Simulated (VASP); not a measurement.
# RaSi2 (P6/mmm) in VASP: a series of runs, part 2 of 3

VASP 6.6.1.

## (3) Relaxation of shape and atoms at fixed volume, PBE (27.69 Å³/atom)

This run uses another cell than the first one, of 27.69 Å³/atom.

INCAR reads:

```
PREC = Accurate ; ENCUT = 500
EDIFF = 1E-7 ; ISMEAR = 0
SIGMA = 0.05 ; LREAL = False
LASPH = True ; NELM = 120
ALGO = Normal ; ISIF = 4
LWAVE = False ; LCHARG = False
GGA = PE ; IBRION = 2
NSW = 60 ; EDIFFG = -0.04
GGA_COMPAT = False ; NELMIN = 4
```

KPOINTS reads:

```
Automatic mesh
0
Gamma
  4 4 4
```

POSCAR reads:

```
RaSi2
1.0
    4.2734408649      0.0000000000      0.0000000000
   -2.1367204325      3.7009083506      0.0000000000
    0.0000000000      0.0000000000      5.2531966473
Ra Si
1 2
Direct
    0.0000000000      0.0000000000      0.0000000000
    0.3333333333      0.6666666667      0.5000000000
    0.6666666667      0.3333333333      0.5000000000
```

Potentials or basis: VASP PAW PBE potentials, release 64 (Ra_sv, Si).

Launch:

```bash
$ cat potpaw_PBE.64/Ra_sv/POTCAR potpaw_PBE.64/Si/POTCAR > POTCAR
$ mpirun -np 1 vasp_std > vasp.out
```

OUTCAR:

```text
PREC = Accurate
   ENCUT = 500
   EDIFF = 1E-7
   ISMEAR = 0
   LREAL = False
   LASPH = True
   NELM = 120
   ISIF = 4
   GGA = PE
   IBRION = 2
   NSW = 60
   EDIFFG = -0.04
   NELMIN = 4

 ion  position               nearest neighbor table
   1  0.000  0.000  0.000-
   2  0.333  0.667  0.500-   3 2.47   3 2.47   3 2.47
   3  0.667  0.333  0.500-   2 2.47   2 2.47   2 2.47

  LATTYP: Found a hexagonal cell.
 ALAT       =     4.2734408649
 C/A-ratio  =     1.2292662548

  Lattice vectors:

 A1 = (   4.2734408649,   0.0000000000,   0.0000000000)
 A2 = (  -2.1367204325,   3.7009083506,   0.0000000000)
 A3 = (   0.0000000000,   0.0000000000,   5.2531966473)

Analysis of symmetry for initial positions (statically):
=====================================================================
 Subroutine PRICEL returns:
 Original cell was already a primitive cell.

 Routine SETGRP: Setting up the symmetry group for a
 hexagonal supercell.

 Subroutine GETGRP returns: Found 24 space group operations
 (whereof 24 operations were pure point group operations)
 out of a pool of 24 trial point group operations.

The static configuration has the point symmetry D_6h.

Analysis of symmetry for dynamics (positions and initial velocities):
=====================================================================
 Subroutine PRICEL returns:
 Original cell was already a primitive cell.

 Routine SETGRP: Setting up the symmetry group for a
 hexagonal supercell.

 Subroutine GETGRP returns: Found 24 space group operations
 (whereof 24 operations were pure point group operations)
 out of a pool of 24 trial point group operations.

The dynamic configuration has the point symmetry D_6h.

 Subroutine INISYM returns: Found 24 space group operations
 (whereof 24 operations are pure point group operations),
 and found     1 'primitive' translations

----------------------------------------------------------------------------------------

                                     Primitive cell

  volume of cell :      83.0825

  direct lattice vectors                    reciprocal lattice vectors
     4.273440865  0.000000000  0.000000000     0.234003472  0.135101968  0.000000000
    -2.136720433  3.700908351  0.000000000     0.000000000  0.270203935  0.000000000
     0.000000000  0.000000000  5.253196647     0.000000000  0.000000000  0.190360283

  length of vectors
     4.273440865  4.273440865  5.253196647     0.270203935  0.270203935  0.190360283

  position of ions in fractional coordinates (direct lattice)
     0.000000000  0.000000000  0.000000000
     0.333333333  0.666666667  0.500000000
     0.666666667  0.333333333  0.500000000

  ion indices of the primitive-cell ions
   primitive index   ion index
                 1           1
                 2           2
                 3           3

----------------------------------------------------------------------------------------

 KPOINTS: Automatic mesh

Automatic generation of k-mesh.
 Grid dimensions read from file:
 generate k-points for:    4    4    4

 Generating k-lattice:

  Cartesian coordinates                     Fractional coordinates (reciprocal lattice)
[... 27 lines left out ...]
  0.500000  0.000000  0.500000      3.000000
  0.250000  0.250000  0.500000      6.000000
   k-points           NKPTS =     12   k-points in BZ     NKDIM =     12   number of bands    NBANDS=     13
   number of dos      NEDOS =    301   number of ions     NIONS =      3
   total plane-waves  NPLWV =  40960
   dimension x,y,z NGX =    32 NGY =   32 NGZ =   40
   dimension x,y,z NGXF=    64 NGYF=   64 NGZF=   80
   ions per type =               1   2
   NGX,Y,Z   is equivalent  to a cutoff of  12.45, 12.45, 12.66 a.u.
   NGXF,Y,Z  is equivalent  to a cutoff of  24.90, 24.90, 25.32 a.u.
 SYSTEM =  unknown system
   PREC   = accura    normal or accurate (medium, high low for compatibility)
   ISTART =      0    job   : 0-new  1-cont  2-samecut
   ICHARG =      2    charge: 1-file 2-atom 10-const
   ISPIN  =      1    spin polarized calculation?
   LNONCOLLINEAR =      F non collinear calculations
   LSORBIT =      F    spin-orbit coupling
   LASPH  =      T    aspherical Exc in radial PAW
   ENCUT  =  500.0 eV  36.75 Ry    6.06 a.u.   7.79  7.79  9.58*2*pi/ulx,y,z
   NELM   =    120;   NELMIN=  4; NELMDL= -5     # of ELM steps
   EDIFF  = 0.1E-06   stopping-criterion for ELM
   LREAL  =      F    real-space projection
   EDIFFG = -.4E-01   stopping-criterion for IOM
   NSW    =     60    number of steps for IOM
   IBRION =      2    ionic relax: 0-MD 1-quasi-New 2-CG
   NFREE  =      1    steps in history (QN), initial steepest desc. (CG)
   ISIF   =      4    stress and relaxation
   ISYM   =      2    0-nonsym 1-usesym 2-fastsym
   POTIM  = 0.5000    time-step for ionic-motion
   TEBEG  =    0.0;   TEEND  =   0.0 temperature during run
   PSTRESS=    0.0 pullay stress
   NELECT =      18.0000    total number of electrons
   NUPDOWN=      -1.0000    fix difference up-down
   EMIN   =  10.00;   EMAX   =-10.00  energy-range for DOS
[... 5 lines left out ...]
     AMIX     =   0.40;   BMIX     =  1.00
     AMIX_MAG =   1.60;   BMIX_MAG =  1.00
  volume/ion in A,a.u.               =      27.69       186.89
  Fermi-wavevector in a.u.,A,eV,Ry     =   0.983247  1.858067 13.153756  0.966774
  Thomas-Fermi vector in A             =   2.114390
   LORBIT       =      0    0 simple, 1 ext, 2 COOP (PROOUT), +10 PAW based schemes
   GGA     = PE    functional components
   LHFCALC =     F    Hartree Fock is set to
   AEXX    =    0.0000 exact exchange contribution
   IVDW    =     0    specifies the selected vdW correction
   LEPSILON=     F    determine dielectric tensor
   LRPA    =     F    only Hartree local field effects (RPA)
 conjugate gradient relaxation of ions
 non-spin polarized calculation
 Gauss-broadening in eV      SIGMA  =   0.05
  energy-cutoff  :      500.00
  volume of cell :       83.08
 maximum number of plane-waves:      2149
 NGX is ok and might be reduce to    32
   NGX = 15   NGY = 15   NGZ = 19

 number of electron      17.9999999 magnetization

 Free energy of the ion-electron system (eV)
  ---------------------------------------------------
  ext. energy  EPLUGINS =         0.00000000
  ---------------------------------------------------
  free energy    TOTEN  =       -12.93905852 eV

  energy without entropy =      -12.93702361  energy(sigma->0) =      -12.93804107

 E-fermi :   5.2989     XC(G=0):  -9.4709

 val. band max:        5.2499735667   @ k =   0.2500   0.0000   0.2500
 cond. band min:       5.6236411802   @ k =   0.2500   0.0000   0.5000
 fundamental gap:      0.3736676135
 Fermi energy:         5.2988854008

 k-point     1 :       0.0000    0.0000    0.0000
  band No.  band energies     occupation
      1     -24.1982      2.00000
      2      -6.1988      2.00000
      3      -5.6647      2.00000
      4      -5.6647      2.00000
      5      -4.9981      2.00000
      6       3.4335      2.00000
      7       3.4335      2.00000
      8       3.6386      2.00000
      9       4.2458      2.00000
     10       4.8669      2.00000
     11       7.3358      0.00000
     12       7.3358      0.00000
     13       9.5366      0.00000
[... 162 lines left out ...]
  band No.  band energies     occupation
      1     -24.1467      2.00000
      2      -6.4431      2.00000
      3      -6.2283      2.00000
      4      -6.0716      2.00000
      5      -3.1467      2.00000
      6      -1.4048      2.00000
      7       2.0250      2.00000
      8       3.9179      2.00000
      9       4.8911      2.00000
     10       7.5465      0.00000
     11       8.4141      0.00000
     12       8.5988      0.00000
     13       9.4300      0.00000

------------------------ aborting loop because EDIFF is reached ----------------------------------------

  FORCE on cell =-STRESS in cart. coord.  units (eV):
  Direction    XX          YY          ZZ          XY          YZ          ZX
  --------------------------------------------------------------------------------------
  -------------------------------------------------------------------------------------
  Total       -0.7272244     -0.7272244     -0.5528469      0.0000000     -0.0000000      0.0000000
  in kB      -14.0239180    -14.0239180    -10.6611914      0.0000000     -0.0000000      0.0000000
  external PRESSURE =     -12.9030092 kB  Pullay stress =       0.0000000 kB

 VOLUME and BASIS-vectors are now :
 -----------------------------------------------------------------------------
  energy-cutoff  :      500.00
  volume of cell :       83.08
      direct lattice vectors                 reciprocal lattice vectors
     4.273440865  0.000000000  0.000000000     0.234003472  0.135101968  0.000000000
    -2.136720433  3.700908351  0.000000000     0.000000000  0.270203935  0.000000000
     0.000000000  0.000000000  5.253196647     0.000000000  0.000000000  0.190360283

 POSITION                                       TOTAL-FORCE (eV/Angst)
 -----------------------------------------------------------------------------------
      0.00000      0.00000      0.00000         0.000000      0.000000     -0.000000
     -0.00000      2.46727      2.62660         0.000000     -0.000000     -0.000000
      2.13672      1.23364      2.62660        -0.000000      0.000000      0.000000
 -----------------------------------------------------------------------------------
    total drift:                                0.000000     -0.000000      0.000000

  FREE ENERGIE OF THE ION-ELECTRON SYSTEM (eV)
  ---------------------------------------------------
  free  energy   TOTEN  =       -12.9390585188 eV

  energy  without entropy=      -12.9370236142  energy(sigma->0) =      -12.93804107

 reached required accuracy - stopping structural energy minimisation
```

OSZICAR:

```text
N       E                     dE             d eps       ncg     rms          rms(c)
DAV:   1     0.100817295384E+03    0.10082E+03   -0.68869E+03   312   0.113E+03
DAV:   2    -0.398070913202E+01   -0.10480E+03   -0.10082E+03   470   0.235E+02
DAV:   3    -0.128859882077E+02   -0.89053E+01   -0.87493E+01   422   0.679E+01
DAV:   4    -0.131234711112E+02   -0.23748E+00   -0.23738E+00   396   0.133E+01
DAV:   5    -0.131339005743E+02   -0.10429E-01   -0.10429E-01   542   0.232E+00    0.108E+01
DAV:   6    -0.129729489917E+02    0.16095E+00   -0.29295E-01   352   0.255E+00    0.664E+00
DAV:   7    -0.129431916190E+02    0.29757E-01   -0.32139E-01   393   0.275E+00    0.159E+00
DAV:   8    -0.129393491811E+02    0.38424E-02   -0.55745E-02   372   0.135E+00    0.841E-01
DAV:   9    -0.129398923709E+02   -0.54319E-03   -0.38173E-03   385   0.375E-01    0.174E-01
DAV:  10    -0.129390456498E+02    0.84672E-03   -0.36730E-03   372   0.277E-01    0.144E-01
DAV:  11    -0.129390564609E+02   -0.10811E-04   -0.21189E-04   415   0.938E-02    0.261E-02
DAV:  12    -0.129390583571E+02   -0.18962E-05   -0.72357E-06   492   0.208E-02    0.103E-01
DAV:  13    -0.129390584483E+02   -0.91220E-07   -0.39402E-06   392   0.139E-02    0.294E-02
DAV:  14    -0.129390585188E+02   -0.70493E-07   -0.12668E-07   281   0.267E-03
   1 F= -.12939059E+02 E0= -.12938041E+02  d E =-.129391E+02
```

Run time: 27 s. Hardware: 1 thread of Intel Xeon 8259CL, shared host; peak memory 0.2 GiB.

What came out:

```yaml
Free_energy: -12.9391 eV
Pressure_after_relaxing: -1.3 GPa
Band_gap_on_the_k_mesh: zero (bands 9 and 10 overlap by 0.76 eV)
```

Final structure:
```
CELL_PARAMETERS angstrom
4.27344 0.00000 0.00000
-2.13672 3.70091 0.00000
0.00000 0.00000 5.25320
ATOMIC_POSITIONS crystal
Ra 0.00000 0.00000 0.00000
Si 0.33333 0.66667 0.50000
Si 0.66667 0.33333 0.50000
```

Caveat: the k points lie up to 0.42 Å⁻¹ apart in the final cell, too coarse for converged energies and pressures of a metal; spin-orbit coupling is left out, which moves the levels of the heavy elements.

## (4) Relaxation of shape and atoms at fixed volume, PBE (29.15 Å³/atom)

This run uses another cell than the first one, of 29.15 Å³/atom.

INCAR reads:

```
PREC = Accurate
ENCUT = 500
EDIFF = 1E-7
ISMEAR = 0
SIGMA = 0.05
LREAL = False
LASPH = True
NELM = 120
ALGO = Normal
ISIF = 4
LWAVE = False
LCHARG = False
GGA = PE
IBRION = 2
NSW = 60
EDIFFG = -0.04
GGA_COMPAT = False
NELMIN = 4
```

KPOINTS is that of step 3.

POSCAR reads:

```
RaSi2
1.0
    4.3471353620      0.0000000000      0.0000000000
   -2.1735676810      3.7647296572      0.0000000000
    0.0000000000      0.0000000000      5.3437868057
Ra Si
1 2
Direct
    0.0000000000      0.0000000000      0.0000000000
    0.3333333333      0.6666666667      0.5000000000
    0.6666666667      0.3333333333      0.5000000000
```

Launch:

```bash
$ cat potpaw_PBE.64/Ra_sv/POTCAR potpaw_PBE.64/Si/POTCAR > POTCAR
$ mpirun -np 1 vasp_std > vasp.out
```

Wall time 30 s (1 thread of Intel Xeon 8259CL, shared host); peak memory 0.2 GiB.

The run converged. Its results:

* Free energy: -12.8759 eV
* Pressure after relaxing: -3.3 GPa
* Band gap on the k mesh: zero (bands 9 and 10 overlap by 0.68 eV)

Stress tensor (GPa, compression positive):
```
-3.35  0.00  0.00
 0.00 -3.35  0.00
 0.00  0.00 -3.10
```

Final structure:
```
Ra Si
1.0
     4.34714    0.00000    0.00000
    -2.17357    3.76473    0.00000
     0.00000    0.00000    5.34379
Ra Si
1 2
Direct
  0.00000 0.00000 0.00000
  0.33333 0.66667 0.50000
  0.66667 0.33333 0.50000
```

Levels at points of the mesh, in eV from the Fermi level:
```
           k point  band 5  band 6  band 7  band 8  band 9  band 10  band 11  band 12  band 13
(0.00, 0.00, 0.00)  -10.07   -1.80   -1.80   -1.69   -1.34    -0.44     2.02     2.02     4.02
(0.50, 0.00, 0.00)   -7.96   -6.98   -2.56   -2.01   -0.84     0.54     1.70     3.18     4.10
(0.00, 0.00, 0.50)   -8.88   -3.82   -1.66   -1.66   -1.16     1.19     1.19     2.17     2.72
(0.50, 0.00, 0.50)   -8.46   -6.45   -2.90   -1.45   -0.82     0.27     3.41     3.99     5.33
```

Caveat: the k points lie up to 0.42 Å⁻¹ apart in the final cell, too coarse for converged energies and pressures of a metal; spin-orbit coupling is left out, which moves the levels of the heavy elements.

[end of part 2 of 3]

The gap in the log of VASP goes by the Fermi energy; the results here count the filled bands.